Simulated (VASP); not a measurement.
# In2O3 (R-3c) in VASP: further runs

Runs on In2O3. Level: LDA. Tasks: single point, relaxation of shape and atoms at fixed volume.

Program: VASP 6.6.1. These are calculated values, not measurements. Logs are shortened: lines on timing, memory, paths and dates and some standing lists are left out, and cuts for length are marked.

**The experiment to reproduce.**

“Fabrication and performance enhancement of an In2O3/BiVO4 heterojunction for N-butanol gas sensing applications”, 2024, pmc:11650617 reports, for a powder of In2O3: band gap 3.08 eV (optical).

How close the calculation comes is told below.

## (1) The cell of the first run

The structure is trigonal, space group R-3c (No. 167). The conventional cell has a = 5.462 Å, b = 5.462 Å, c = 14.372 Å, α = 90.00°, β = 90.00°, γ = 120.00°. Within 2.8 Å of In (site symmetry 3) lie 6 O at 2.11 to 2.24 Å. O (site symmetry 2) has 4 In at 2.11 to 2.24 Å and 8 O at 2.80 to 3.08 Å within 3.1 Å.

## (2) Single point, LDA

Contents of INCAR:

```
PREC = Accurate ; ENCUT = 520
EDIFF = 1E-6 ; ISMEAR = 0
SIGMA = 0.05 ; LREAL = F
LASPH = T ; NELM = 100
ALGO = Normal ; ISIF = 2
LWAVE = F ; LCHARG = F
GGA = CA ; NBANDS = 55
```

Contents of KPOINTS:

```
Automatic mesh
0
Gamma
  6 6 6
```

Contents of POSCAR:

```
In2O3
1.0
    2.7308926294      1.5766815947      4.7907162607
   -2.7308926294      1.5766815947      4.7907162607
    0.0000000000     -3.1533631895      4.7907162607
In O
4 6
Direct
    0.3576778378      0.3576778378      0.3576778378
    0.1423221622      0.1423221622      0.1423221622
    0.6423221622      0.6423221622      0.6423221622
    0.8576778378      0.8576778378      0.8576778378
    0.5455327437      0.9544672563      0.2500000000
    0.2500000000      0.5455327437      0.9544672563
    0.9544672563      0.2500000000      0.5455327437
    0.4544672563      0.0455327437      0.7500000000
    0.7500000000      0.4544672563      0.0455327437
    0.0455327437      0.7500000000      0.4544672563
```

Potentials or basis: VASP PAW LDA potentials, release 64 (In_d, O).

Launch:

```
> cat potpaw_LDA.64/In_d/POTCAR potpaw_LDA.64/O/POTCAR > POTCAR
> mpirun -np 1 vasp_std > vasp.out
```

OUTCAR:

```text
PREC = Accurate
   ENCUT = 520
   EDIFF = 1E-6
   ISMEAR = 0
   LREAL = F
   LASPH = T
   NELM = 100
   ISIF = 2
   GGA = CA

 ion  position               nearest neighbor table
   1  0.358  0.358  0.358-  10 2.11   9 2.11   8 2.11   5 2.24   7 2.24   6 2.24   2 3.10   3 3.23
                             3 3.23   3 3.23   2 3.58   2 3.58   2 3.58   4 3.96   4 3.96   4 3.96
   2  0.142  0.142  0.142-   9 2.11  10 2.11   8 2.11   5 2.24   6 2.24   7 2.24   1 3.10   4 3.23
                             4 3.23   4 3.23   1 3.58   1 3.58   1 3.58   3 3.96   3 3.96   3 3.96
   3  0.642  0.642  0.642-   7 2.11   6 2.11   5 2.11   8 2.24  10 2.24   9 2.24   4 3.10   1 3.23
                             1 3.23   1 3.23   4 3.58   4 3.58   4 3.58   2 3.96   2 3.96   2 3.96
   4  0.858  0.858  0.858-   6 2.11   7 2.11   5 2.11   8 2.24   9 2.24  10 2.24   3 3.10   2 3.23
                             2 3.23   2 3.23   3 3.58   3 3.58   3 3.58   1 3.96   1 3.96   1 3.96
   5  0.546  0.954  0.250-   3 2.11   4 2.11   1 2.24   2 2.24
   6  0.250  0.546  0.954-   4 2.11   3 2.11   2 2.24   1 2.24
   7  0.954  0.250  0.546-   3 2.11   4 2.11   1 2.24   2 2.24
   8  0.454  0.046  0.750-   1 2.11   2 2.11   3 2.24   4 2.24
   9  0.750  0.454  0.046-   2 2.11   1 2.11   4 2.24   3 2.24
  10  0.046  0.750  0.454-   1 2.11   2 2.11   3 2.24   4 2.24

  LATTYP: Found a trigonal (rhomboedric) cell.
 ALAT       =     5.7353867956
 COS(alpha) =     0.5465662713

  Lattice vectors:

 A1 = (   2.7308926294,   1.5766815947,   4.7907162607)
 A2 = (  -2.7308926294,   1.5766815947,   4.7907162607)
 A3 = (   0.0000000000,  -3.1533631895,   4.7907162607)

Analysis of symmetry for initial positions (statically):
=====================================================================
 Subroutine PRICEL returns:
 Original cell was already a primitive cell.

 Routine SETGRP: Setting up the symmetry group for a
 trigonal (rhombohedral) supercell.

 Subroutine GETGRP returns: Found 12 space group operations
 (whereof  6 operations were pure point group operations)
 out of a pool of 12 trial point group operations.

The static configuration has the point symmetry S_6 .
 The point group associated with its full space group is D_3d.

Analysis of symmetry for dynamics (positions and initial velocities):
=====================================================================
 Subroutine PRICEL returns:
 Original cell was already a primitive cell.

 Routine SETGRP: Setting up the symmetry group for a
 trigonal (rhombohedral) supercell.

 Subroutine GETGRP returns: Found 12 space group operations
 (whereof  6 operations were pure point group operations)
 out of a pool of 12 trial point group operations.

The dynamic configuration has the point symmetry S_6 .
 The point group associated with its full space group is D_3d.

 Subroutine INISYM returns: Found 12 space group operations
 (whereof  6 operations are pure point group operations),
 and found     1 'primitive' translations

----------------------------------------------------------------------------------------

                                     Primitive cell

  volume of cell :     123.7657

  direct lattice vectors                    reciprocal lattice vectors
     2.730892629  1.576681595  4.790716261     0.183090318  0.105707244  0.069579018
    -2.730892629  1.576681595  4.790716261    -0.183090318  0.105707244  0.069579018
     0.000000000 -3.153363189  4.790716261     0.000000000 -0.211414489  0.069579018

  length of vectors
     5.735386796  5.735386796  5.735386796     0.222569822  0.222569822  0.222569822

  position of ions in fractional coordinates (direct lattice)
     0.357677838  0.357677838  0.357677838
     0.142322162  0.142322162  0.142322162
     0.642322162  0.642322162  0.642322162
     0.857677838  0.857677838  0.857677838
     0.545532744  0.954467256  0.250000000
     0.250000000  0.545532744  0.954467256
     0.954467256  0.250000000  0.545532744
     0.454467256  0.045532744  0.750000000
     0.750000000  0.454467256  0.045532744
     0.045532744  0.750000000  0.454467256

  ion indices of the primitive-cell ions
   primitive index   ion index
                 1           1
                 2           2
                 3           3
                 4           4
                 5           5
                 6           6
                 7           7
                 8           8
                 9           9
                10          10

----------------------------------------------------------------------------------------

 KPOINTS: Automatic mesh

Automatic generation of k-mesh.
 Grid dimensions read from file:
 generate k-points for:    6    6    6

 Generating k-lattice:

  Cartesian coordinates                     Fractional coordinates (reciprocal lattice)
     0.030515053  0.017617874  0.011596503     0.166666667 -0.000000000 -0.000000000
    -0.030515053  0.017617874  0.011596503    -0.000000000  0.166666667 -0.000000000
     0.000000000 -0.035235748  0.011596503     0.000000000  0.000000000  0.166666667

  Length of vectors
     0.037094970  0.037094970  0.037094970

  Shift w.r.t. Gamma in fractional coordinates (k-lattice)
     0.000000000  0.000000000  0.000000000

 Subroutine IBZKPT returns following result:
 ===========================================

 Found     32 irreducible k-points:

 Following reciprocal coordinates:
            Coordinates               Weight
  0.000000  0.000000  0.000000      1.000000
  0.166667 -0.000000 -0.000000      6.000000
  0.333333  0.000000 -0.000000      6.000000
  0.500000  0.000000 -0.000000      3.000000
  0.166667  0.166667 -0.000000      6.000000
  0.333333  0.166667  0.000000     12.000000
[... 16 lines left out ...]
  0.500000  0.500000  0.166667      6.000000
 -0.333333  0.500000  0.166667     12.000000
 [... further k-points ...]
   k-points           NKPTS =     32   k-points in BZ     NKDIM =     32   number of bands    NBANDS=     55
   number of dos      NEDOS =    301   number of ions     NIONS =     10
   total plane-waves  NPLWV = 110592
   dimension x,y,z NGX =    48 NGY =   48 NGZ =   48
   dimension x,y,z NGXF=    96 NGYF=   96 NGZF=   96
   ions per type =               4   6
   NGX,Y,Z   is equivalent  to a cutoff of  13.91, 13.91, 13.91 a.u.
   NGXF,Y,Z  is equivalent  to a cutoff of  27.83, 27.83, 27.83 a.u.
 SYSTEM =  unknown system
   PREC   = accura    normal or accurate (medium, high low for compatibility)
   ISTART =      0    job   : 0-new  1-cont  2-samecut
   ICHARG =      2    charge: 1-file 2-atom 10-const
   ISPIN  =      1    spin polarized calculation?
   LNONCOLLINEAR =      F non collinear calculations
   LSORBIT =      F    spin-orbit coupling
   LASPH  =      T    aspherical Exc in radial PAW
   ENCUT  =  520.0 eV  38.22 Ry    6.18 a.u.  10.66 10.66 10.66*2*pi/ulx,y,z
   NELM   =    100;   NELMIN=  2; NELMDL= -5     # of ELM steps
   EDIFF  = 0.1E-05   stopping-criterion for ELM
   LREAL  =      F    real-space projection
   EDIFFG = 0.1E-04   stopping-criterion for IOM
   NSW    =      0    number of steps for IOM
   IBRION =     -1    ionic relax: 0-MD 1-quasi-New 2-CG
   NFREE  =      0    steps in history (QN), initial steepest desc. (CG)
   ISIF   =      2    stress and relaxation
   ISYM   =      2    0-nonsym 1-usesym 2-fastsym
   POTIM  = 0.5000    time-step for ionic-motion
   TEBEG  =    0.0;   TEEND  =   0.0 temperature during run
   PSTRESS=    0.0 pullay stress
   NELECT =      88.0000    total number of electrons
   NUPDOWN=      -1.0000    fix difference up-down
   EMIN   =  10.00;   EMAX   =-10.00  energy-range for DOS
   EFERMI =   0.00;   METHOD = LEGACY
   ISMEAR =     0;   SIGMA  =   0.05  broadening in eV -4-tet -1-fermi 0-gaus
   EFERMI_NEDOS =   21; number of points for ismear=-14 and -15
   IALGO  =     38    algorithm
   IMIX   =      4    mixing-type and parameters
     AMIX     =   0.40;   BMIX     =  1.00
     AMIX_MAG =   1.60;   BMIX_MAG =  1.00
  volume/ion in A,a.u.               =      12.38        83.52
  Fermi-wavevector in a.u.,A,eV,Ry     =   1.461175  2.761221 29.048885  2.135033
  Thomas-Fermi vector in A             =   2.577538
   LORBIT       =      0    0 simple, 1 ext, 2 COOP (PROOUT), +10 PAW based schemes
   GGA     = CA    functional components
   LHFCALC =     F    Hartree Fock is set to
   AEXX    =    0.0000 exact exchange contribution
   IVDW    =     0    specifies the selected vdW correction
   LEPSILON=     F    determine dielectric tensor
   LRPA    =     F    only Hartree local field effects (RPA)
 non-spin polarized calculation
 Gauss-broadening in eV      SIGMA  =   0.05
  energy-cutoff  :      520.00
  volume of cell :      123.77
 maximum number of plane-waves:      3354
 NGX is ok and might be reduce to    48
   NGX = 21   NGY = 21   NGZ = 21

 number of electron      87.9999994 magnetization

 Free energy of the ion-electron system (eV)
  ---------------------------------------------------
  ext. energy  EPLUGINS =         0.00000000
  ---------------------------------------------------
  free energy    TOTEN  =       -63.66200287 eV

  energy without entropy =      -63.66200287  energy(sigma->0) =      -63.66200287

 E-fermi :   5.7690     XC(G=0): -11.8572

 val. band max:        5.5448311916   @ k =   0.3333   0.0000  -0.0000
 cond. band min:       6.8573067423   @ k =   0.0000   0.0000   0.0000
 fundamental gap:      1.3124755506
 Fermi energy:         5.7690459396

 k-point     1 :       0.0000    0.0000    0.0000
  band No.  band energies     occupation
      1     -12.0150      2.00000
      2     -11.0359      2.00000
      3     -11.0359      2.00000
      4     -10.7923      2.00000
      5     -10.7923      2.00000
      6     -10.6932      2.00000
[... 47 lines left out ...]
     54      15.3161      0.00000
[... 1333 lines left out ...]
     54      16.0128      0.00000
     55      16.7268      0.00000

 [... further k-points ...]

------------------------ aborting loop because EDIFF is reached ----------------------------------------

  FORCE on cell =-STRESS in cart. coord.  units (eV):
  Direction    XX          YY          ZZ          XY          YZ          ZX
  --------------------------------------------------------------------------------------
  -------------------------------------------------------------------------------------
  Total        0.6190524      0.6190524      0.4862518      0.0000000     -0.0000000      0.0000000
  in kB        8.0137847      8.0137847      6.2946488      0.0000000     -0.0000000      0.0000000
  external PRESSURE =       7.4407394 kB  Pullay stress =       0.0000000 kB

 VOLUME and BASIS-vectors are now :
 -----------------------------------------------------------------------------
  energy-cutoff  :      520.00
  volume of cell :      123.77
      direct lattice vectors                 reciprocal lattice vectors
     2.730892629  1.576681595  4.790716261     0.183090318  0.105707244  0.069579018
    -2.730892629  1.576681595  4.790716261    -0.183090318  0.105707244  0.069579018
     0.000000000 -3.153363189  4.790716261     0.000000000 -0.211414489  0.069579018

 POSITION                                       TOTAL-FORCE (eV/Angst)
 -----------------------------------------------------------------------------------
      0.00000     -0.00000      5.14060         0.000000     -0.000000      0.000082
      0.00000     -0.00000      2.04548         0.000000      0.000000     -0.000082
      0.00000     -0.00000      9.23155         0.000000      0.000000     -0.000082
      0.00000     -0.00000     12.32667         0.000000     -0.000000      0.000082
     -1.11676      1.57668      8.38375        -0.004562     -0.000000     -0.000000
     -0.80707     -1.75548      8.38375         0.002281     -0.003950      0.000000
      1.92382      0.17880      8.38375         0.002281      0.003950      0.000000
      1.11676     -1.57668      5.98840         0.004562     -0.000000     -0.000000
      0.80707      1.75548      5.98840        -0.002281      0.003950      0.000000
     -1.92382     -0.17880      5.98840        -0.002281     -0.003950      0.000000
 -----------------------------------------------------------------------------------
    total drift:                                0.000000      0.000000      0.000000

  FREE ENERGIE OF THE ION-ELECTRON SYSTEM (eV)
  ---------------------------------------------------
  free  energy   TOTEN  =       -63.6620028697 eV

  energy  without entropy=      -63.6620028697  energy(sigma->0) =      -63.66200287
```

It took 9.5 min on 1 thread of AMD EPYC 7R13, shared host; peak memory 0.31 GiB.

What came out:

| Quantity | Value |
| --- | --- |
| Free energy | -63.6620 eV |
| Pressure | 0.7 GPa |
| Largest force | 0.005 eV/Å |
| Band gap on the k mesh | 1.31 eV (least direct gap 1.34 eV) |

Forces in eV/Å, atoms in the order of the input:
```
In   0.000  0.000  0.000
In   0.000  0.000  0.000
In   0.000  0.000  0.000
In   0.000  0.000  0.000
O   -0.005  0.000  0.000
O    0.002 -0.004  0.000
O    0.002  0.004  0.000
O    0.005  0.000  0.000
O   -0.002  0.004  0.000
O   -0.002 -0.004  0.000
```

Caveat: spin-orbit coupling is left out, which moves the levels of the heavy elements.

## (3) Relaxation of shape and atoms at fixed volume, LDA (10.89 Å³/atom)

This run uses another cell than the first one, of 10.89 Å³/atom.

Contents of INCAR:

```
PREC = Accurate ; ENCUT = 600
EDIFF = 1E-6 ; ISMEAR = 0
SIGMA = 0.02 ; LREAL = False
LASPH = True ; NELM = 60
ALGO = Normal ; ISIF = 4
LWAVE = False ; LCHARG = False
IBRION = 2 ; NSW = 50
EDIFFG = -0.01
```

Contents of KPOINTS:

```
regular mesh
0
Gamma
  6 6 6
```

Contents of POSCAR:

```
In2O3
1.0
    2.6514144341      1.5307948373      4.4723639597
   -2.6514144341      1.5307948373      4.4723639597
    0.0000000000     -3.0615896746      4.4723639597
In O
4 6
Direct
    0.3614634239      0.3614634239      0.3614634239
    0.1385365761      0.1385365761      0.1385365761
    0.6385365761      0.6385365761      0.6385365761
    0.8614634239      0.8614634239      0.8614634239
    0.5429348721      0.9570651279      0.2500000000
    0.2500000000      0.5429348721      0.9570651279
    0.9570651279      0.2500000000      0.5429348721
    0.4570651279      0.0429348721      0.7500000000
    0.7500000000      0.4570651279      0.0429348721
    0.0429348721      0.7500000000      0.4570651279
```

Potentials or basis: VASP PAW LDA potentials, release 64 (In_d, O).

Launch:

```
> cat potpaw_LDA.64/In_d/POTCAR potpaw_LDA.64/O/POTCAR > POTCAR
> mpirun -np 1 vasp_std > vasp.out
```

Run time: 39 min. Hardware: 1 thread of Intel Xeon 8259CL, shared host; peak memory 0.36 GiB.

The run converged. Its results:

```
Free energy                  : -62.3858 eV
Energy gained by relaxing    : 2.1 meV/atom
Ionic steps                  : 7
Pressure after relaxing      : 28.9 GPa
Largest force after relaxing : 0.003 eV/Å
Band gap on the k mesh       : 1.93 eV (least direct gap 1.95 eV)
```

Forces in eV/Å, atoms in the order of the input:
```
In   0.000  0.000 -0.001
In   0.000  0.000  0.001
In   0.000  0.000  0.001
In   0.000  0.000 -0.001
O   -0.003  0.000  0.000
O    0.002 -0.003  0.000
O    0.002  0.003  0.000
O    0.003  0.000  0.000
O   -0.002  0.003  0.000
O   -0.002 -0.003  0.000
```

The path:
| step | energy change (eV) | largest force (eV/Å) | pressure (GPa) | volume (Å³) |
| --- | --- | --- | --- | --- |
| 1 | 0.0000 | 0.1386 | 30.66 | 108.91 |
| 2 | -0.0092 | 0.1289 | 30.19 | 108.91 |
| 3 | -0.0189 | 0.1081 | 29.17 | 108.91 |
| 4 | -0.0191 | 0.1041 | 29.03 | 108.91 |
| 5 | -0.0190 | 0.1115 | 28.80 | 108.91 |
| 6 | -0.0203 | 0.0417 | 28.90 | 108.91 |
| 7 | -0.0206 | 0.0035 | 28.87 | 108.91 |

Final structure:
```
CELL_PARAMETERS angstrom
2.67225 1.54282 4.40290
-2.67225 1.54282 4.40290
0.00000 -3.08565 4.40290
ATOMIC_POSITIONS crystal
In 0.36373 0.36373 0.36373
In 0.13626 0.13626 0.13626
In 0.63626 0.63626 0.63626
In 0.86374 0.86374 0.86374
O 0.54140 0.95860 0.25000
O 0.25000 0.54140 0.95860
O 0.95860 0.25000 0.54140
O 0.45860 0.04140 0.75000
O 0.75000 0.45860 0.04140
O 0.04140 0.75000 0.45860
```

Levels at points of the mesh, in eV from the valence-band top:
```tsv
k point	band 41	band 42	band 43	band 44	band 45	band 46	band 47	band 48
(0.00, 0.00, 0.00)	-0.33	-0.33	-0.02	-0.02	1.93	5.62	7.06	7.38
(0.50, 0.00, 0.00)	-0.63	-0.63	-0.07	-0.07	5.44	5.44	6.74	6.74
(0.50, 0.50, 0.00)	-0.76	-0.32	-0.08	-0.03	5.79	6.31	6.32	7.46
(0.50, 0.50, 0.50)	-0.27	-0.27	-0.27	-0.27	4.93	4.93	7.99	7.99
```

Caveat: spin-orbit coupling is left out, which moves the levels of the heavy elements.

## (4) Single point, LDA

Contents of INCAR:

```
SYSTEM = In2O3
PREC = Accurate
ENCUT = 520
EDIFF = 1E-7
ISMEAR = 0
SIGMA = 0.02
LREAL = .False.
LASPH = .True.
NELM = 100
ALGO = Normal
ISIF = 2
LWAVE = .False.
LCHARG = .True.
GGA = CA
LELF = .True.
LVHAR = .True.
NBANDS = 55
```

Contents of KPOINTS:

```
Automatic mesh
0
Gamma
  6 6 6
  0 0 0
```

Contents of POSCAR:

```
In2O3
1.0
    2.7308926216      1.5766815902      4.7907162707
   -2.7308926216      1.5766815902      4.7907162707
    0.0000000000     -3.1533631804      4.7907162707
In O
4 6
Direct
    0.3576778372      0.3576778372      0.3576778372
    0.1423221628      0.1423221628      0.1423221628
    0.6423221628      0.6423221628      0.6423221628
    0.8576778372      0.8576778372      0.8576778372
    0.5455327448      0.9544672552      0.2500000000
    0.2500000000      0.5455327448      0.9544672552
    0.9544672552      0.2500000000      0.5455327448
    0.4544672552      0.0455327448      0.7500000000
    0.7500000000      0.4544672552      0.0455327448
    0.0455327448      0.7500000000      0.4544672552
```

Launch:

```
> cat potpaw_LDA.64/In_d/POTCAR potpaw_LDA.64/O/POTCAR > POTCAR
> mpirun -np 1 vasp_std > vasp.out
```

Run time: 4.2 min. Hardware: 1 thread of Intel Xeon Platinum 8488C (Sapphire Rapids), shared host; peak memory 0.33 GiB.

Results (log left out):

* Free energy: -63.6620 eV
* Pressure: 0.7 GPa
* Largest force: 0.004 eV/Å
* Band gap on the k mesh: 1.31 eV (least direct gap 1.34 eV)

Forces on the atoms (eV/Å):
```
In   0.000  0.000  0.000
In   0.000  0.000  0.000
In   0.000  0.000  0.000
In   0.000  0.000  0.000
O   -0.004  0.000  0.000
O    0.002 -0.004  0.000
O    0.002  0.004  0.000
O    0.004  0.000  0.000
O   -0.002  0.004  0.000
O   -0.002 -0.004  0.000
```

Stress tensor (GPa, compression positive):
```
0.79 0.00 0.00
0.00 0.79 0.00
0.00 0.00 0.62
```

Levels at points of the mesh, in eV from the valence-band top:
```csv
k point,band 40,band 41,band 42,band 43,band 44,band 45,band 46,band 47,band 48,band 49
"(0.00, 0.00, 0.00)",-0.41,-0.28,-0.28,-0.03,-0.03,1.31,5.41,6.26,7.19,9.23
"(0.50, 0.00, 0.00)",-0.99,-0.75,-0.75,-0.07,-0.07,4.99,4.99,5.86,5.86,8.34
"(0.50, 0.50, 0.00)",-0.91,-0.58,-0.34,-0.08,-0.04,5.25,5.52,6.46,6.51,7.29
"(0.50, 0.50, 0.50)",-1.16,-0.20,-0.20,-0.20,-0.20,4.42,4.42,7.21,7.21,8.15
```

Caveat: spin-orbit coupling is left out, which moves the levels of the heavy elements.

[end of part 1 of 2]
